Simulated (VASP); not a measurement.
Write the native input for VASP 6.6.1 that does the following.

* Task: single point
* Functional: LDA
* Potentials or basis: VASP PAW LDA potentials, release 64 (K_sv)
* Cutoff: 500 eV
* k mesh: 9 × 9 × 9
* Occupations: fermi-dirac, width 0.08 eV
* Spin: no spin polarisation
* Dipole correction: no
* Further INCAR settings: ALGO = Normal; EDIFF = 1e-06; NBANDS = 16

The structure of K lies in POSCAR:

```
K
1.0
    0.0000000000      3.6721356766      3.6721356766
    3.6721356766      0.0000000000      3.6721356766
    3.6721356766      3.6721356766      0.0000000000
K
2
Direct
   -0.1250000000     -0.1250000000     -0.1250000000
    0.1250000000      0.1250000000      0.1250000000
```

This isn't the form of K at room conditions, which is bcc.

The input as run:

INCAR

```
  PREC = Accurate
  ENCUT = 500
  EDIFF = 1E-6
  ISMEAR = -1
  SIGMA = 0.08
  LREAL = False
  LASPH = True
  NELM = 120
  ALGO = Normal
  ISIF = 2
  LWAVE = False
  LCHARG = False
  NBANDS = 16
  GGA_COMPAT = False
```

KPOINTS

```
Automatic mesh
0
Gamma
  9 9 9
```

Potentials or basis: VASP PAW LDA potentials, release 64 (K_sv).

The run is started by

```sh
$ cat potpaw_LDA.64/K_sv/POTCAR > POTCAR
$ mpirun -np 1 vasp_std > vasp.out
```

It gave:

The pressure is 2.6 GPa and the band gap on the k mesh is zero (bands 9 and 10 overlap by 0.32 eV).

Wall time 24 s on 1 thread of Intel Xeon 8481C, with other jobs on the host, peak memory 0.21 GiB.
